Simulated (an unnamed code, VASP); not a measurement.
# InPd in VASP and in the unnamed code

Contents of INCAR:

```
SYSTEM = InPd
ALGO = Fast ; EDIFF = 1E-6
ENCUT = 520 ; GGA = PE
ISIF = 2 ; ISMEAR = 0
LASPH = .TRUE. ; LCHARG = .FALSE.
LREAL = .FALSE. ; LWAVE = .FALSE.
NBANDS = 18 ; NELM = 100
PREC = Accurate ; SIGMA = 0.15
```

KPOINTS

```
k-points
0
G
  14 14 14
  0 0 0
```

Contents of POSCAR:

```
InPd
1.0
    3.4209478219      0.0000000000      0.0000000000
    0.0000000000      3.4209478219      0.0000000000
    0.0000000000      0.0000000000      3.0738951443
In Pd
1 1
Direct
   -0.0269202079      0.0000000000      0.0000000000
    0.5290445821      0.5000000000      0.5000000000
```

Input for the unnamed code:

```yaml
crystal:
  lattice:
    - [3.4209478219, 0.0, 0.0]
    - [0.0, 3.4209478219, 0.0]
    - [0.0, 0.0, 3.0738951443]
  atoms:
    - { symbol: In, position: [-0.0269202079, 0.0, 0.0] }
    - { symbol: Pd, position: [0.5290445821, 0.5, 0.5] }
basis:
  ecutwfc: 420
kpoints:
  mp_grid: { grid: [14, 14, 14] }
hamiltonian:
  xc: pbe
scf:
  occupations: { method: gaussian, width: 0.15 }
output:
  forces: true
  stress: true
  eigenvalues: true
  write_density: true
  write_potential: true
  elf: true
  volumetric_format: npy
```

Change from the starting cell: mode 4 frozen in at -0.096 Å, strain +e along z and -e/2 along x and y -0.0700.

Alike in both runs: task single point; functional PBE; k mesh 14 × 14 × 14; occupations gaussian, width 0.15 eV; no spin polarisation.

|  | VASP | unnamed code |
| --- | --- | --- |
| version | VASP 6.6.1 | unnamed code |
| potentials or method | VASP PAW PBE potentials, release 64 (In_d, Pd) | scalar-relativistic, plane waves, PAW |
| plane-wave cutoff (eV) | 520 | 420 |
| valence electrons in the cell | 23 | 31 |

|  | VASP | unnamed code | unnamed code less VASP |
| --- | --- | --- | --- |
| gap on the k mesh at the Fermi level (eV) | none | none | - |
| pressure (GPa) | 2.4 | 2.4 | -0.04 |
| traceless stress, the component that is largest in VASP (GPa) | 3.00 | 3.00 | +0.001 |
| rms of the force components (eV/Å) | 0.421 | 0.416 | -0.0055 |

Atom by atom the forces differ by 0.006 eV/Å (rms over components). A gap of «none» marks a metal or a gap that the smearing closes. With one functional, cell and mesh, what is left measures potentials, basis and numerics. VASP's potentials hold 23 valence electrons a cell and the unnamed code's 31, so a difference there can come from the potentials and not from the codes.

Run times:

|  | VASP | unnamed code |
| --- | --- | --- |
| wall time | not given | 23 s |
| run on | 1 core | 1 thread |
| processor | virtual AMD Turin | Intel Xeon 6975P-C (Granite Rapids) |
| launch command | `mpirun -np 1 vasp_std > vasp.out` | `dft run input.yaml --threads 1 --pin off --max-ram 2048MiB --backend cpu --events-out ev --progress --plain --runs-dir out` |

Each run was timed once on a shared host, so it is rough. A time includes anything else that the run computed. The unnamed code was a development build.
